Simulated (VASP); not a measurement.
# SiTeS in VASP: a series of runs

SiTeS is run at these levels: PBE+D3(BJ); tasks: single point.

All numbers are computed with VASP 6.6.1; they aren't measurements. Logs are shortened: lines on timing, memory, paths and dates and some standing lists are left out, and cuts for length are marked.

## 1. The cell of the first run

The cell holds a slab with vacuum, 3 atoms: a = 3.296 Å, b = 3.296 Å, c = 32.000 Å, α = 90.00°, β = 90.00°, γ = 120.00°.

## 2. Single point, PBE+D3(BJ)

Contents of INCAR:

```
PREC = Accurate
ENCUT = 400
EDIFF = 1E-6
ISMEAR = 0
SIGMA = 0.1
LREAL = F
LASPH = T
NELM = 120
ALGO = Normal
ISIF = 2
LWAVE = F
LCHARG = F
LDIPOL = T
IDIPOL = 3
DIPOL = 0.5 0.5 0.500
GGA = PE
IVDW = 12
NBANDS = 15
GGA_COMPAT = F
NELMDL = -8
```

Contents of KPOINTS:

```
regular mesh
0
Gamma
  15 15 1
```

Contents of POSCAR:

```
SiTeS
1.0
    3.2964999826      0.0000000000      0.0000000000
   -1.6482499913      2.8548527285      0.0000000000
    0.0000000000      0.0000000000     32.0000000000
Si S Te
1 1 1
Direct
    0.0000000000      0.0000000000      0.5093296152
    0.3333333333      0.6666666667      0.5513948046
    0.3333333333      0.6666666667      0.4392755802
```

Potentials or basis: VASP PAW PBE potentials, release 64 (Si, S, Te).

Started as:

```console
> cat potpaw_PBE.64/Si/POTCAR potpaw_PBE.64/S/POTCAR potpaw_PBE.64/Te/POTCAR > POTCAR
> mpirun -np 1 vasp_std > vasp.out
```

OUTCAR:

```text
PREC = Accurate
   ENCUT = 400
   EDIFF = 1E-6
   ISMEAR = 0
   LREAL = F
   LASPH = T
   NELM = 120
   ISIF = 2
   GGA = PE
   IVDW = 12
   NELMDL = -8
 IVDW          = 12

 ion  position               nearest neighbor table
   1  0.000  0.000  0.509-   2 2.33   2 2.33   2 2.33   3 2.94   3 2.94   3 2.94
   2  0.333  0.667  0.551-   1 2.33   1 2.33   1 2.33
   3  0.333  0.667  0.439-   1 2.94   1 2.94   1 2.94

  LATTYP: Found a hexagonal cell.
 ALAT       =     3.2964999826
 C/A-ratio  =     9.7072653326

  Lattice vectors:

 A1 = (   3.2964999826,   0.0000000000,   0.0000000000)
 A2 = (  -1.6482499913,   2.8548527285,   0.0000000000)
 A3 = (   0.0000000000,   0.0000000000,  32.0000000000)

Analysis of symmetry for initial positions (statically):
=====================================================================
 Subroutine PRICEL returns:
 Original cell was already a primitive cell.

 Routine SETGRP: Setting up the symmetry group for a
 hexagonal supercell.

 Subroutine GETGRP returns: Found  6 space group operations
 (whereof  6 operations were pure point group operations)
 out of a pool of 24 trial point group operations.

The static configuration has the point symmetry C_3v.

Analysis of symmetry for dynamics (positions and initial velocities):
=====================================================================
 Subroutine PRICEL returns:
 Original cell was already a primitive cell.

 Routine SETGRP: Setting up the symmetry group for a
 hexagonal supercell.

 Subroutine GETGRP returns: Found  6 space group operations
 (whereof  6 operations were pure point group operations)
 out of a pool of 24 trial point group operations.

The dynamic configuration has the point symmetry C_3v.

 Subroutine INISYM returns: Found  6 space group operations
 (whereof  6 operations are pure point group operations),
 and found     1 'primitive' translations

----------------------------------------------------------------------------------------

                                     Primitive cell

  volume of cell :     301.1527

  direct lattice vectors                    reciprocal lattice vectors
     3.296499983  0.000000000  0.000000000     0.303352042  0.175140383  0.000000000
    -1.648249991  2.854852729  0.000000000     0.000000000  0.350280766  0.000000000
     0.000000000  0.000000000 32.000000000     0.000000000  0.000000000  0.031250000

  length of vectors
     3.296499983  3.296499983 32.000000000     0.350280766  0.350280766  0.031250000

  position of ions in fractional coordinates (direct lattice)
     0.000000000  0.000000000  0.509329615
     0.333333333  0.666666667  0.551394805
     0.333333333  0.666666667  0.439275580
[... 101 lines left out ...]
  Thomas-Fermi vector in A             =   1.672811
   LORBIT       =      0    0 simple, 1 ext, 2 COOP (PROOUT), +10 PAW based schemes
   GGA     = PE    functional components
   LHFCALC =     F    Hartree Fock is set to
   AEXX    =    0.0000 exact exchange contribution
   IVDW    =    12    specifies the selected vdW correction
   LEPSILON=     F    determine dielectric tensor
   LRPA    =     F    only Hartree local field effects (RPA)
 non-spin polarized calculation
 Gauss-broadening in eV      SIGMA  =   0.10
  energy-cutoff  :      400.00
  volume of cell :      301.15
 maximum number of plane-waves:      5565
 NGX is ok and might be reduce to    24
   NGX = 11   NGY = 11   NGZ =105

 dipolmoment           0.000000      0.000000     -0.041820 electrons x Angstroem

 number of electron      15.9999995 magnetization

 dipolmoment           0.000000      0.000000      0.023940 electrons x Angstroem

 Free energy of the ion-electron system (eV)
  ---------------------------------------------------
  ext. energy  EPLUGINS =         0.00000000
  ---------------------------------------------------
  free energy    TOTEN  =       -12.42468855 eV

  energy without entropy =      -12.41755278  energy(sigma->0) =      -12.42112067

 E-fermi :  -2.0419     XC(G=0):  -2.4946

 val. band max:       -2.0825539402   @ k =   0.2667   0.2000   0.0000
 cond. band min:      -1.9983511338   @ k =   0.2667   0.0667   0.0000
 fundamental gap:      0.0842028064
 Fermi energy:        -2.0419038097

 k-point     1 :       0.0000    0.0000    0.0000
  band No.  band energies     occupation
      1     -17.8425      2.00000
      2     -15.4577      2.00000
      3      -9.9944      2.00000
      4      -5.9092      2.00000
      5      -3.9604      2.00000
      6      -3.9604      2.00000
      7      -1.3087      0.00000
      8       0.6691      0.00000
      9       0.6691      0.00000
     10       1.0324      0.00000
     11       1.7644      0.00000
     12       1.7644      0.00000
     13       2.1458      0.00000
     14       2.4070      0.00000
[... 401 lines left out ...]
      2     -12.3426      2.00000
      3     -10.8117      2.00000
      4      -7.7309      2.00000
      5      -7.6770      2.00000
      6      -6.5903      2.00000
      7      -4.9125      2.00000
      8      -3.3426      2.00000
      9      -2.9978      2.00000
     10      -0.4418      0.00000
     11       1.8736      0.00000
     12       2.7505      0.00000
     13       4.0196      0.00000
     14       4.9540      0.00000
     15       5.9408      0.00000

 [... further k-points ...]

------------------------ aborting loop because EDIFF is reached ----------------------------------------

 vacuum level on the upper side and lower side of the slab       (xc-potential included)         0.214        -0.237

 Edisp (eV)   -0.89840

 E8    (eV) :    -0.3939

  FORCE on cell =-STRESS in cart. coord.  units (eV):
  Direction    XX          YY          ZZ          XY          YZ          ZX
  --------------------------------------------------------------------------------------
  -------------------------------------------------------------------------------------
  Total      -0.06664    -0.06664     0.40924     0.00000     0.00000     0.00000
  in kB      -0.35456    -0.35456     2.17724     0.00000     0.00000     0.00000
  external pressure =        0.49 kB  Pullay stress =        0.00 kB

 VOLUME and BASIS-vectors are now :
 -----------------------------------------------------------------------------
  energy-cutoff  :      400.00
  volume of cell :      301.15
      direct lattice vectors                 reciprocal lattice vectors
     3.296499983  0.000000000  0.000000000     0.303352042  0.175140383  0.000000000
    -1.648249991  2.854852729  0.000000000     0.000000000  0.350280766  0.000000000
     0.000000000  0.000000000 32.000000000     0.000000000  0.000000000  0.031250000

 POSITION                                       TOTAL-FORCE (eV/Angst)
 -----------------------------------------------------------------------------------
      0.00000      0.00000     16.29855        -0.000000     -0.000000      0.235498
     -0.00000      1.90324     17.64463         0.000000      0.000000     -0.028975
     -0.00000      1.90324     14.05682        -0.000000      0.000000     -0.206523
 -----------------------------------------------------------------------------------
    total drift:                                0.000000     -0.000000      0.000193

  FREE ENERGIE OF THE ION-ELECTRON SYSTEM (eV)
  ---------------------------------------------------
  free  energy   TOTEN  =       -13.3230895937 eV

  energy  without entropy=      -13.3159538227  energy(sigma->0) =      -13.31952171

 vacuum level on the upper side and lower side of the slab         2.786         2.326
```

stdout:

```text
POSCAR found type information on POSCAR SiS Te
 POSCAR found :  3 types and       3 ions
 scaLAPACK will be used
 LDA part: xc-table for (Slater+PW92), standard interpolation
 POSCAR, INCAR and KPOINTS ok, starting setup
 FFT: planning ... GRIDC
 FFT: planning ... GRID_SOFT
 FFT: planning ... GRID
 WAVECAR not read
 entering main loop
```

Wall time 4.3 min (1 thread of Intel Xeon (Emerald Rapids), shared host); peak memory 0.39 GiB.

What came out:

- Free energy: -13.3231 eV
- Largest force: 0.235 eV/Å
- Band gap on the k mesh: zero (bands 8 and 9 overlap by 3.67 eV)
- Dispersion energy per atom: -0.299 eV

Forces on the atoms (eV/Å):
```
Si   0.000  0.000  0.235
S    0.000  0.000 -0.029
Te   0.000  0.000 -0.207
```

Caveat: spin-orbit coupling is left out, which moves the levels of the heavy elements.

## 3. Single point, PBE+D3(BJ) (biaxial strain +0.040, then relaxed in part)

Contents of INCAR:

```
PREC = Accurate
ENCUT = 400
EDIFF = 1E-6
ISMEAR = 0
SIGMA = 0.1
LREAL = False
LASPH = True
NELM = 120
ALGO = Normal
ISIF = 2
LWAVE = False
LCHARG = True
LDIPOL = True
IDIPOL = 3
DIPOL = 0.5 0.5 0.500
GGA = PE
IVDW = 12
LELF = True
LVHAR = True
LVACPOTAV = True
NBANDS = 15
GGA_COMPAT = False
NELMDL = -8
```

KPOINTS is that of step 2.

Contents of POSCAR:

```
SiTeS
1.0
    3.4276986882      0.0000000000      0.0000000000
   -1.7138493441      2.9684741405      0.0000000000
    0.0000000000      0.0000000000     32.0000000000
Si S Te
1 1 1
Direct
    0.0000000000      0.0000000000      0.5100626973
    0.3333333333      0.6666666667      0.5513804164
    0.3333333333      0.6666666667      0.4385568863
```

Potentials or basis: VASP PAW PBE potentials, release 64 (Si, S, Te).

Started as:

```console
> cat potpaw_PBE.64/Si/POTCAR potpaw_PBE.64/S/POTCAR potpaw_PBE.64/Te/POTCAR > POTCAR
> mpirun -np 1 vasp_std > vasp.out
```

It took 2.5 min on 1 thread of Intel Xeon 8481C, shared host; peak memory 0.39 GiB.

Results (log left out):

* Free energy: -13.2130 eV
* Largest force: 0.037 eV/Å
* Band gap on the k mesh: zero (bands 8 and 9 overlap by 2.98 eV)
* Dispersion energy per atom: -0.275 eV
* Work function of the upper face: 5.03 eV
* Work function of the lower face: 4.74 eV

Forces on the atoms (eV/Å):
```
Si   0.000  0.000  0.037
S    0.000  0.000 -0.028
Te   0.000  0.000 -0.009
```

Levels at points of the mesh, in eV from the Fermi level:
```
           k point  band 5  band 6  band 7  band 8  band 9  band 10  band 11  band 12
(0.00, 0.00, 0.00)   -2.15   -2.15    0.53    2.25    2.25     2.76     3.39     3.39
```

Caveat: the cell differs from its parent crystal (biaxial strain +0.040, then relaxed in part); spin-orbit coupling is left out, which moves the levels of the heavy elements.

## 4. Single point, PBE+D3(BJ)

This run uses another cell than the first one.

Contents of INCAR:

```
SYSTEM = SiTeS
  PREC = Accurate
  ENCUT = 400
  EDIFF = 1E-6
  ISMEAR = 0
  SIGMA = 0.1
  LREAL = .False.
  LASPH = .True.
  NELM = 120
  ALGO = Normal
  ISIF = 2
  LWAVE = .False.
  LCHARG = .False.
  LDIPOL = .True.
  IDIPOL = 3
  DIPOL = 0.5 0.5 0.500
  GGA = PE
  IVDW = 12
  NBANDS = 15
  GGA_COMPAT = .False.
  NELMDL = -8
```

Contents of KPOINTS:

```
Automatic mesh
0
Gamma
  6 6 1
  0 0 0
```

Contents of POSCAR:

```
SiTeS
1.0
    3.0305981600      0.0000000000      0.0000000000
   -1.5152990800      2.6245749952      0.0000000000
    0.0000000000      0.0000000000     32.0000000000
Si S Te
1 1 1
Direct
    0.0000000000      0.0000000000      0.5000000000
    0.3333333333      0.6666666667      0.5444561187
    0.3333333333      0.6666666667      0.4555438813
```

Started as:

```console
> cat potpaw_PBE.64/Si/POTCAR potpaw_PBE.64/S/POTCAR potpaw_PBE.64/Te/POTCAR > POTCAR
> mpirun -np 1 vasp_std > vasp.out
```

Run time: 56 s. Hardware: 1 thread of Intel Xeon 8481C, shared host; peak memory 0.27 GiB.

It converged, with:

```
Free energy                : -8.8533 eV
Largest force              : 12.182 eV/Å
Band gap on the k mesh     : zero (bands 8 and 9 overlap by 2.59 eV)
Dispersion energy per atom : -0.394 eV
```

Forces on the atoms (eV/Å):
```
Si    0.000   0.000   9.434
S     0.000   0.000   2.748
Te    0.000   0.000 -12.182
```

Levels at points of the mesh, in eV from the Fermi level:
```csv
k point,band 5,band 6,band 7,band 8,band 9,band 10,band 11,band 12
"(0.00, 0.00, 0.00)",-1.46,-1.46,1.55,1.55,2.38,3.56,3.56,3.80
"(0.50, 0.00, 0.00)",-5.67,-4.27,-1.49,-1.46,-1.04,0.21,3.17,5.39
```

Caveat: the k points lie up to 0.40 Å⁻¹ apart, too coarse for converged energies and pressures of a metal; spin-orbit coupling is left out, which moves the levels of the heavy elements.

## 5. Overview

| cell | k mesh | gap on the mesh (eV) | largest force (eV/Å) |
| --- | --- | --- | --- |
| a = 3.296, b = 3.296, c = 32.000 Å, angles 90.0, 90.0, 120.0°, 3 atoms, atomic positions A | 15 × 15 × 1 | none | 0.24 |
| a = 3.428, b = 3.428, c = 32.000 Å, angles 90.0, 90.0, 120.0°, 3 atoms, atomic positions B | 15 × 15 × 1 | none | 0.04 |
| a = 3.031, b = 3.031, c = 32.000 Å, angles 90.0, 90.0, 120.0°, 3 atoms, atomic positions C | 6 × 6 × 1 | none | 12.18 |

Alike in all rows: task single point; level PBE+D3(BJ); potentials or basis VASP PAW PBE potentials, release 64 (Si, S, Te); no spin polarisation; cutoff (eV) 400; smearing gaussian 0.1 eV.

Caveats: some runs use coarse meshes; spin-orbit coupling is left out, which moves the levels of the heavy elements.

Absolute energies hang on the potentials; compare differences alone.

The gap in the log of VASP goes by the Fermi energy; the results here count the filled bands.